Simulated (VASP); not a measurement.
Wanted: the native input for a VASP 6.6.1 run.

```
Task                   : single point
Functional             : PBE
Dispersion             : D3(BJ)
Potentials or basis    : VASP PAW PBE potentials, release 64 (B, P)
Cutoff                 : 420 eV
k mesh                 : 9 × 9 × 1
Occupations            : gaussian, width 0.05 eV
Spin                   : no spin polarisation
Dipole correction      : yes
Further INCAR settings : ALGO = Normal; EDIFF = 1e-06; NBANDS = 11; NELMDL = -8
```

The structure of BP lies in POSCAR:

```
BP
1.0
    3.2060400253      0.0000000000      0.0000000000
   -1.6030200127      2.7765121075      0.0000000000
    0.0000000000      0.0000000000     20.0000183264
B P
1 1
Direct
    0.3333333333      0.6666666667      0.5000004582
    0.6666666667      0.3333333333      0.4999995418
```

One way to write it, as run:

INCAR

```
PREC     = Accurate       # precision mode
ENCUT    = 420            # plane-wave cutoff, eV
EDIFF    = 1E-6           # SCF threshold, eV
ISMEAR   = 0              # smearing method
SIGMA    = 0.05           # smearing width, eV
LREAL    = False          # projectors in reciprocal space
LASPH    = True           # aspherical terms in the spheres
NELM     = 120            # most SCF steps
ALGO     = Normal         # electronic algorithm
ISIF     = 2              # what is computed and relaxed
LWAVE    = False          # write WAVECAR
LCHARG   = True           # write CHGCAR
LDIPOL   = True         
IDIPOL   = 3            
DIPOL    = 0.5 0.5 0.500
GGA      = PE             # functional
IVDW     = 12             # dispersion correction
LELF     = True           # ELF
LVHAR    = True         
LVACPOTAV= True         
NBANDS   = 11             # bands
GGA_COMPAT= False        
NELMDL   = -8
```

KPOINTS

```
regular mesh
0
Gamma
  9 9 1
```

Potentials or basis: VASP PAW PBE potentials, release 64 (B, P).

Launch:

```bash
$ cat potpaw_PBE.64/B/POTCAR potpaw_PBE.64/P/POTCAR > POTCAR
$ mpirun -np 1 vasp_std > vasp.out
```

It gave:

```json
{
  "Band gap on the k mesh": "0.90 eV",
  "Dispersion energy per atom": "-0.129 eV"
}
```

Run time: 42 s on 1 thread of Intel Xeon 8481C (shared host), peak memory 0.26 GiB.
